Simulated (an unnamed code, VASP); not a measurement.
# ScBi2: VASP beside the unnamed code

INCAR

```
PREC = Accurate
ENCUT = 600
EDIFF = 1E-6
ISMEAR = 0
SIGMA = 0.1
LREAL = F
LASPH = T
NELM = 80
ALGO = Normal
ISIF = 3
LWAVE = F
LCHARG = F
GGA = PE
IBRION = 2
NSW = 90
EDIFFG = -0.04
```

KPOINTS

```
Automatic mesh
0
Gamma
  6 6 4
```

The input POSCAR:

```
ScBi2
1.0
    4.3277398080      0.0000000000      0.0000000000
   -2.1638699040      3.7479326147      0.0000000000
    0.0000000000      0.0000000000      4.6728087628
Sc Bi
1 2
Direct
    0.0000000000      0.0000000000      0.0000000000
    0.3333333333      0.6666666667      0.5000000000
    0.6666666667      0.3333333333      0.5000000000
```

Input for the unnamed code:

```yaml
crystal:
  lattice:
    - [4.327739808, 0.0, 0.0]
    - [-2.163869904, 3.7479326147, 0.0]
    - [0.0, 0.0, 4.6728087628]
  atoms:
    - { symbol: Sc, position: [0.0, 0.0, 0.0] }
    - { symbol: Bi, position: [0.3333333333, 0.6666666667, 0.5] }
    - { symbol: Bi, position: [0.6666666667, 0.3333333333, 0.5] }
basis:
  ecutwfc: 420
kpoints:
  mp_grid: { grid: [6, 6, 4] }
hamiltonian:
  xc: pbe
scf:
  occupations: { method: gaussian, width: 0.1 }
  lower_state_search: "off"
output:
  forces: true
  stress: true
  eigenvalues: true
relax:
  adjacent_minimum: "off"
  f_tol: 0.04
  max_steps: 70
  cell: { stress_tol: 0.4 }
```

Alike in both runs: task relaxation of cell and atoms; functional PBE; k mesh 6 × 6 × 4; occupations gaussian, width 0.1 eV; no spin polarisation.

|  | VASP | unnamed code |
| --- | --- | --- |
| version | VASP 6.6.1 | unnamed code |
| potentials or method | VASP PAW PBE potentials, release 64 (Sc_sv, Bi_d), cutoff 600 eV | scalar-relativistic, plane waves, PAW |
| valence electrons in the cell | 41 | 41 |

VASP gave:

```
gap on the k mesh at the Fermi level, each at its own relaxed structure (eV) : none
relaxed volume (Å³/atom)                                                     : 29.16
relaxed length of the cell vector where the two differ most in proportion (Å)              : 5.461
```

**Question.** What did the unnamed code give for the same quantities?

**Answer.** gap on the k mesh at the Fermi level, each at its own relaxed structure (eV): none; relaxed volume (Å³/atom): 29.26; relaxed length of the cell vector where the two differ most in proportion (Å): 5.471.

A gap of «none» marks a metal or a gap that the smearing closes.

Neither program's run includes spin-orbit coupling. Noted on VASP's run: the volume moved by over 15 %.

Time and hardware:

|  | VASP | unnamed code |
| --- | --- | --- |
| wall time | not given | 40 s |
| run on | 1 core | 1 thread |
| processor | Intel Xeon 8259CL | Arm Neoverse V1 |
| launch command | `mpirun -np 1 vasp_std > vasp.out` | `dft run input.yaml --threads 1 --pin off --max-ram 2560MiB --backend cpu --events-out ev --progress --plain --runs-dir out` |

Each time is that of a single run on a shared host, so it is rough. The unnamed code's time covers its whole relaxation, of 13 steps. The unnamed code was a development build.
